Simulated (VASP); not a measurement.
Write the native input for VASP 6.6.1 that does the following.

```yaml
Task: single point
Functional: PBEsol
Potentials_or_basis: VASP PAW PBE potentials, release 64 (W_sv, S)
Cutoff: 500 eV
k_mesh: 12 × 12 × 2
Occupations: gaussian, width 0.02 eV
Spin: no spin polarisation
Dipole_correction: no
Further_INCAR_settings: ALGO = Normal; EDIFF = 1e-06; NBANDS = 35
```

The structure of WS2 lies in POSCAR:

```
WS2
1.0
    2.9573177024      0.0025337723      0.0000000000
   -1.4762894620      2.7553449838      0.0000000000
    0.0000000000      0.0000000000     12.8088576934
W S
2 4
Direct
    0.3339426064      0.6678951142      0.2500000000
    0.6660573936      0.3321048858      0.7500000000
    0.3367078033      0.6738835569      0.6254541028
    0.6632921967      0.3261164431      0.1254541028
    0.3367078033      0.6738835569      0.8745458972
    0.6632921967      0.3261164431      0.3745458972
```

This cell differs from its parent crystal: uniaxial strain along a: -6.0 %, then relaxed in part.

These files were run (other wordings do the same):

INCAR

```
PREC = Accurate ; ENCUT = 500
EDIFF = 1E-6 ; ISMEAR = 0
SIGMA = 0.02 ; LREAL = F
LASPH = T ; NELM = 120
ALGO = Normal ; ISIF = 2
LWAVE = F ; LCHARG = F
GGA = PS ; NBANDS = 35
GGA_COMPAT = F
```

KPOINTS

```
Automatic mesh
0
Gamma
  12 12 2
```

Potentials or basis: VASP PAW PBE potentials, release 64 (W_sv, S).

Run with:

```sh
$ cat potpaw_PBE.64/W_sv/POTCAR potpaw_PBE.64/S/POTCAR > POTCAR
$ mpirun -np 1 vasp_std > vasp.out
```

It gave:

```json
{"Pressure": "6.1 GPa", "Largest force": "0.023 eV/Å", "Band gap on the k mesh": "1.21 eV (least direct gap 2.22 eV)"}
```

Caveat: the cell differs from its parent crystal (uniaxial strain along a: -6.0 %, then relaxed in part); the stress differs along the axes, from 0 to 18 GPa; the PAW data sets were made with another functional, which shifts forces and pressure a little; spin-orbit coupling is left out, which moves the levels of the heavy elements; this functional lacks dispersion, which binds layers or chains, so the pressure and a relaxed spacing across them are unreliable.

It took 6.8 min on 1 thread of Oxide Virtual Turin-like Processor, on a shared host, peak memory 0.47 GiB.
